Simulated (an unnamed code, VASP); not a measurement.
# Two plane-wave programs on Ag

```
Ag
1.0
     0.00000    1.99966    1.99966
     1.99966    0.00000    1.99966
     1.99966    1.99966    0.00000
Ag
1
Direct
  0.00000 0.00000 0.00000
```

Alike in both runs: task single point; functional LDA; k mesh 13 × 13 × 13; occupations fermi-dirac, width 0.1 eV; no spin polarisation.

|  | VASP | unnamed code |
| --- | --- | --- |
| version | VASP 6.6.1 | unnamed code |
| potentials or method | VASP PAW LDA potentials, release 64 (Ag), cutoff 520 eV | plane waves (500 eV) with PAW, scalar-relativistic |
| valence electrons in the cell | 11 | 19 |

VASP gave:

- pressure (GPa): 0.2

Which values does the unnamed code return?

Pressure (GPa): 0.0.

LDA's correlation is that of Perdew and Zunger in VASP and of Perdew and Wang (1992) in the unnamed code. VASP's potentials hold 11 valence electrons a cell and the unnamed code's 19, so a difference there can come from the potentials and not from the codes.

Time and hardware:

- unnamed code: 0.72 s of wall time on 2 threads of an Intel Xeon 6975P-C (Granite Rapids), started by `dft run input.yaml --threads 2 --pin off --max-ram 5120MiB --backend cpu --events-out ev --progress --plain --runs-dir out`.

Each run was timed once on a shared host, so it is rough. A run may also have computed things that aren't shown. The unnamed code was a development build. These times show the scale of the cost.
